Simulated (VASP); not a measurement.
Here is a VASP 6.6.1 calculation.

Contents of INCAR:

```
SYSTEM = GdN
ALGO     = Normal         ! electronic algorithm
EDIFF    = 1E-6           ! SCF threshold, eV
ENCUT    = 600            ! plane-wave cutoff, eV
GGA      = CA             ! functional
GGA_COMPAT= .FALSE.      
ISIF     = 2              ! what is computed and relaxed
ISMEAR   = 0              ! smearing method
LASPH    = .TRUE.         ! aspherical terms in the spheres
LCHARG   = .FALSE.        ! write CHGCAR
LDAU     = .TRUE.         ! DFT+U
LDAUJ    = 0 0          
LDAUL    = 3 -1           ! shell
LDAUPRINT= 1            
LDAUTYPE = 2            
LDAUU    = 8 0            ! U, eV
LMAXMIX  = 6              ! l up to which the mixer works
LREAL    = .FALSE.        ! projectors in reciprocal space
LWAVE    = .FALSE.        ! write WAVECAR
NBANDS   = 18             ! bands
NELM     = 200            ! most SCF steps
PREC     = Accurate       ! precision mode
SIGMA    = 0.05           ! smearing width, eV
```

Contents of KPOINTS:

```
k-points
0
G
  6 6 6
  0 0 0
```

The input POSCAR:

```
GdN
1.0
    0.0000000000      2.7293320800      2.7293320800
    2.7293320800      0.0000000000      2.7293320800
    2.7293320800      2.7293320800      0.0000000000
Gd N
1 1
Direct
    0.0000000000      0.0000000000      0.0000000000
    0.2500000000      0.2500000000      0.2500000000
```

Potentials or basis: VASP PAW PBE potentials, release 64 (Gd, N).

Launch:

```console
$ cat potpaw_PBE.64/Gd/POTCAR potpaw_PBE.64/N/POTCAR > POTCAR
$ mpirun -np 1 vasp_std > vasp.out
```

Question: Predict the pressure.

Answer: -8.6 GPa.

Eigenvalues of the final occupation matrices:
```
    site  spin  trace                         eigenvalues
site 1 f     1   3.66  0.00 0.00 0.00 0.70 0.98 0.98 0.98
site 1 f     2   3.66  0.00 0.00 0.00 0.70 0.98 0.98 0.98
```

Caveat: the PAW data sets were made with another functional, which shifts forces and pressure a little; spin-orbit coupling is left out, which moves the levels of the heavy elements; the run has no spin polarisation; U without spin polarisation on a metal has little footing. Spin polarisation is off, so any magnetic state and its effect on volume and gap are missing.

Cost: the LDA+U single point behind this (2 atoms in its input) took 1.9 min of wall time on one MPI rank of Intel Xeon 6975P-C. The host was shared with other jobs.
